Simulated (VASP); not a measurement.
# Al (Fm-3m) in VASP: single point with PBE

Aim: the single point of Al with PBE.

Everything below comes from runs of VASP 6.6.1. Logs are shortened: lines on timing, memory, paths and dates and some standing lists are left out, and cuts for length are marked.

### 1 The cell of the first run

The structure is cubic, space group Fm-3m (No. 225). Conventional cell: a = 4.041 Å, b = 4.041 Å, c = 4.041 Å, α = 90.00°, β = 90.00°, γ = 90.00°. Within 3.8 Å of Al (site symmetry m-3m) lie 12 Al at 2.86 Å.

### 2 Single point, PBE

The input, INCAR:

```
SYSTEM = Al
PREC = Accurate ; ENCUT = 500
EDIFF = 1E-6 ; ISMEAR = 0
SIGMA = 0.1 ; LREAL = .False.
LASPH = .True. ; NELM = 120
ALGO = Normal ; ISIF = 2
LWAVE = .False. ; LCHARG = .True.
GGA = PE ; LELF = .True.
LVHAR = .True. ; NBANDS = 8
GGA_COMPAT = .False.
```

The input, KPOINTS:

```
Automatic mesh
0
Gamma
  18 18 18
  0 0 0
```

The input, POSCAR:

```
Al
1.0
    0.0000000000      2.0206091630      2.0206091630
    2.0206091630      0.0000000000      2.0206091630
    2.0206091630      2.0206091630      0.0000000000
Al
1
Direct
    0.0000000000      0.0000000000      0.0000000000
```

Potentials or basis: VASP PAW PBE potentials, release 64 (Al).

On the command line:

```bash
> cat potpaw_PBE.64/Al/POTCAR > POTCAR
> mpirun -np 1 vasp_std > vasp.out
```

OUTCAR:

```text
SYSTEM = Al
   PREC = Accurate
   ENCUT = 500
   EDIFF = 1E-6
   ISMEAR = 0
   LREAL = .False.
   LASPH = .True.
   NELM = 120
   ISIF = 2
   GGA = PE

 ion  position               nearest neighbor table
   1  0.000  0.000  0.000-

  LATTYP: Found a face centered cubic cell.
 ALAT       =     4.0412183260

  Lattice vectors:

 A1 = (   0.0000000000,   2.0206091630,   2.0206091630)
 A2 = (   2.0206091630,   0.0000000000,   2.0206091630)
 A3 = (   2.0206091630,   2.0206091630,   0.0000000000)

Analysis of symmetry for initial positions (statically):
=====================================================================
 Subroutine PRICEL returns:
 Original cell was already a primitive cell.

 Routine SETGRP: Setting up the symmetry group for a
 face centered cubic supercell.

 Subroutine GETGRP returns: Found 48 space group operations
 (whereof 48 operations were pure point group operations)
 out of a pool of 48 trial point group operations.

The static configuration has the point symmetry O_h .

Analysis of symmetry for dynamics (positions and initial velocities):
=====================================================================
 Subroutine PRICEL returns:
 Original cell was already a primitive cell.

 Routine SETGRP: Setting up the symmetry group for a
 face centered cubic supercell.

 Subroutine GETGRP returns: Found 48 space group operations
 (whereof 48 operations were pure point group operations)
 out of a pool of 48 trial point group operations.

The dynamic configuration has the point symmetry O_h .

 Subroutine INISYM returns: Found 48 space group operations
 (whereof 48 operations are pure point group operations),
 and found     1 'primitive' translations

----------------------------------------------------------------------------------------

                                     Primitive cell

  volume of cell :      16.4997

  direct lattice vectors                    reciprocal lattice vectors
     0.000000000  2.020609163  2.020609163    -0.247450130  0.247450130  0.247450130
     2.020609163  0.000000000  2.020609163     0.247450130 -0.247450130  0.247450130
     2.020609163  2.020609163  0.000000000     0.247450130  0.247450130 -0.247450130

  length of vectors
     2.857572883  2.857572883  2.857572883     0.428596197  0.428596197  0.428596197

  position of ions in fractional coordinates (direct lattice)
     0.000000000  0.000000000  0.000000000

  ion indices of the primitive-cell ions
   primitive index   ion index
                 1           1

----------------------------------------------------------------------------------------

 KPOINTS: Automatic mesh

Automatic generation of k-mesh.
 Grid dimensions read from file:
 generate k-points for:   18   18   18

 Generating k-lattice:

  Cartesian coordinates                     Fractional coordinates (reciprocal lattice)
    -0.013747229  0.013747229  0.013747229     0.055555556  0.000000000  0.000000000
     0.013747229 -0.013747229  0.013747229     0.000000000  0.055555556  0.000000000
     0.013747229  0.013747229 -0.013747229     0.000000000  0.000000000  0.055555556

  Length of vectors
     0.023810900  0.023810900  0.023810900

  Shift w.r.t. Gamma in fractional coordinates (k-lattice)
     0.000000000  0.000000000  0.000000000

 Subroutine IBZKPT returns following result:
 ===========================================

 Found    195 irreducible k-points:

 Following reciprocal coordinates:
            Coordinates               Weight
  0.000000  0.000000  0.000000      1.000000
  0.055556  0.000000  0.000000      8.000000
  0.111111  0.000000  0.000000      8.000000
  0.166667  0.000000  0.000000      8.000000
  0.222222  0.000000  0.000000      8.000000
  0.277778  0.000000  0.000000      8.000000
[... 16 lines left out ...]
 -0.277778  0.055556  0.000000     24.000000
 -0.222222  0.055556  0.000000     24.000000
 [... further k-points ...]
   k-points           NKPTS =    195   k-points in BZ     NKDIM =    195   number of bands    NBANDS=      8
   number of dos      NEDOS =    301   number of ions     NIONS =      1
   total plane-waves  NPLWV =  13824
   dimension x,y,z NGX =    24 NGY =   24 NGZ =   24
   dimension x,y,z NGXF=    48 NGYF=   48 NGZF=   48
   ions per type =               1
   NGX,Y,Z   is equivalent  to a cutoff of  13.96, 13.96, 13.96 a.u.
   NGXF,Y,Z  is equivalent  to a cutoff of  27.93, 27.93, 27.93 a.u.
 SYSTEM =  Al
   PREC   = accura    normal or accurate (medium, high low for compatibility)
   ISTART =      0    job   : 0-new  1-cont  2-samecut
   ICHARG =      2    charge: 1-file 2-atom 10-const
   ISPIN  =      1    spin polarized calculation?
   LNONCOLLINEAR =      F non collinear calculations
   LSORBIT =      F    spin-orbit coupling
   LASPH  =      T    aspherical Exc in radial PAW
   ENCUT  =  500.0 eV  36.75 Ry    6.06 a.u.   5.21  5.21  5.21*2*pi/ulx,y,z
   NELM   =    120;   NELMIN=  2; NELMDL= -5     # of ELM steps
   EDIFF  = 0.1E-05   stopping-criterion for ELM
   LREAL  =      F    real-space projection
   EDIFFG = 0.1E-04   stopping-criterion for IOM
   NSW    =      0    number of steps for IOM
   IBRION =     -1    ionic relax: 0-MD 1-quasi-New 2-CG
   NFREE  =      0    steps in history (QN), initial steepest desc. (CG)
   ISIF   =      2    stress and relaxation
   ISYM   =      2    0-nonsym 1-usesym 2-fastsym
   POTIM  = 0.5000    time-step for ionic-motion
   TEBEG  =    0.0;   TEEND  =   0.0 temperature during run
   PSTRESS=    0.0 pullay stress
   NELECT =       3.0000    total number of electrons
   NUPDOWN=      -1.0000    fix difference up-down
   EMIN   =  10.00;   EMAX   =-10.00  energy-range for DOS
   EFERMI =   0.00;   METHOD = LEGACY
   ISMEAR =     0;   SIGMA  =   0.10  broadening in eV -4-tet -1-fermi 0-gaus
   EFERMI_NEDOS =   21; number of points for ismear=-14 and -15
   IALGO  =     38    algorithm
   IMIX   =      4    mixing-type and parameters
     AMIX     =   0.40;   BMIX     =  1.00
     AMIX_MAG =   1.60;   BMIX_MAG =  1.00
  volume/ion in A,a.u.               =      16.50       111.35
  Fermi-wavevector in a.u.,A,eV,Ry     =   0.927448  1.752623 11.703186  0.860160
  Thomas-Fermi vector in A             =   2.053519
   LORBIT       =      0    0 simple, 1 ext, 2 COOP (PROOUT), +10 PAW based schemes
   GGA     = PE    functional components
   LHFCALC =     F    Hartree Fock is set to
   AEXX    =    0.0000 exact exchange contribution
   IVDW    =     0    specifies the selected vdW correction
   LEPSILON=     F    determine dielectric tensor
   LRPA    =     F    only Hartree local field effects (RPA)
 non-spin polarized calculation
 Gauss-broadening in eV      SIGMA  =   0.10
  energy-cutoff  :      500.00
  volume of cell :       16.50
 maximum number of plane-waves:       444
 NGX is ok and might be reduce to    24

 number of electron       3.0000000 magnetization

 Free energy of the ion-electron system (eV)
  ---------------------------------------------------
  ext. energy  EPLUGINS =         0.00000000
  ---------------------------------------------------
  free energy    TOTEN  =        -3.74452392 eV

  energy without entropy =       -3.74159934  energy(sigma->0) =       -3.74306163

 E-fermi :   7.9916     XC(G=0): -10.1966

 val. band max:        7.9852072126   @ k =  -0.2778   0.2778   0.0556
 cond. band min:       7.9924845288   @ k =  -0.2778   0.5000   0.2222
 fundamental gap:      0.0072773162
 Fermi energy:         7.9915924194

 k-point     1 :       0.0000    0.0000    0.0000
  band No.  band energies     occupation
      1      -3.1341      2.00000
      2      20.6198      0.00000
      3      20.6198      0.00000
      4      20.6198      0.00000
      5      22.1118      0.00000
      6      22.1118      0.00000
      7      22.1118      0.00000
      8      24.4664      0.00000

 k-point     2 :       0.0556    0.0000    0.0000
  band No.  band energies     occupation
      1      -3.0502      2.00000
      2      19.1020      0.00000
      3      20.3077      0.00000
      4      20.3077      0.00000
      5      22.5546      0.00000
      6      22.5546      0.00000
      7      22.6869      0.00000
      8      25.3495      0.00000

 k-point     3 :       0.1111    0.0000    0.0000
  band No.  band energies     occupation
      1      -2.7988      2.00000
      2      16.8794      0.00000
      3      19.7960      0.00000
      4      19.7960      0.00000
      5      22.7501      0.00000
      6      23.4280      0.00000
      7      23.4280      0.00000
      8      25.9181      0.00000

 k-point     4 :       0.1667    0.0000    0.0000
  band No.  band energies     occupation
      1      -2.3807      2.00000
      2      14.6424      0.00000
      3      19.3504      0.00000
      4      19.3504      0.00000
      5      22.5879      0.00000
      6      24.0317      0.00000
      7      24.0317      0.00000
      8      25.2736      0.00000

 k-point     5 :       0.2222    0.0000    0.0000
  band No.  band energies     occupation
      1      -1.7974      2.00000
      2      12.4813      0.00000
      3      19.0231      0.00000
      4      19.0231      0.00000
      5      22.4173      0.00000
      6      23.2600      0.00000
      7      23.2600      0.00000
      8      26.2109      0.00000
[... 177 lines left out ...]
 k-point    22 :      -0.3333    0.0556    0.0000
  band No.  band energies     occupation
      1       0.2664      2.00000
      2       7.9480      1.46214
      3      17.1058      0.00000
      4      19.9144      0.00000
      5      20.0922      0.00000
      6      21.4646      0.00000
      7      22.9952      0.00000
      8      25.8782      0.00000

 k-point    23 :      -0.2778    0.0556    0.0000
  band No.  band energies     occupation
      1      -0.6930      2.00000
      2       9.8329      0.00000
      3      17.1233      0.00000
      4      19.9943      0.00000
      5      20.8943      0.00000
      6      22.3290      0.00000
      7      22.9476      0.00000
      8      26.6687      0.00000

 k-point    24 :      -0.2222    0.0556    0.0000
  band No.  band energies     occupation
      1      -1.4929      2.00000
      2      11.8413      0.00000
      3      17.2853      0.00000
      4      20.1369      0.00000
      5      21.8824      0.00000
      6      22.9331      0.00000
      7      23.3804      0.00000
      8      25.5827      0.00000

 [... further k-points ...]

------------------------ aborting loop because EDIFF is reached ----------------------------------------

  FORCE on cell =-STRESS in cart. coord.  units (eV):
  Direction    XX          YY          ZZ          XY          YZ          ZX
  --------------------------------------------------------------------------------------
  -------------------------------------------------------------------------------------
  Total       -0.0032700     -0.0032700     -0.0032700      0.0000000      0.0000000      0.0000000
  in kB       -0.3175274     -0.3175274     -0.3175274      0.0000000      0.0000000      0.0000000
  external PRESSURE =      -0.3175274 kB  Pullay stress =       0.0000000 kB

 VOLUME and BASIS-vectors are now :
 -----------------------------------------------------------------------------
  energy-cutoff  :      500.00
  volume of cell :       16.50
      direct lattice vectors                 reciprocal lattice vectors
     0.000000000  2.020609163  2.020609163    -0.247450130  0.247450130  0.247450130
     2.020609163  0.000000000  2.020609163     0.247450130 -0.247450130  0.247450130
     2.020609163  2.020609163  0.000000000     0.247450130  0.247450130 -0.247450130

 POSITION                                       TOTAL-FORCE (eV/Angst)
 -----------------------------------------------------------------------------------
      0.00000      0.00000      0.00000         0.000000      0.000000      0.000000
 -----------------------------------------------------------------------------------
    total drift:                               -0.000000      0.000000      0.000000

  FREE ENERGIE OF THE ION-ELECTRON SYSTEM (eV)
  ---------------------------------------------------
  free  energy   TOTEN  =        -3.7445239168 eV

  energy  without entropy=       -3.7415993434  energy(sigma->0) =       -3.74306163
```

It took 13 s on 1 thread of Intel Xeon 8481C, shared host; peak memory 0.14 GiB.

What came out:

| Quantity | Value |
| --- | --- |
| Free energy | -3.7445 eV |
| Pressure | 0.0 GPa |
| Band gap on the k mesh | zero (an odd number of electrons rules out a gap without spin polarisation) |
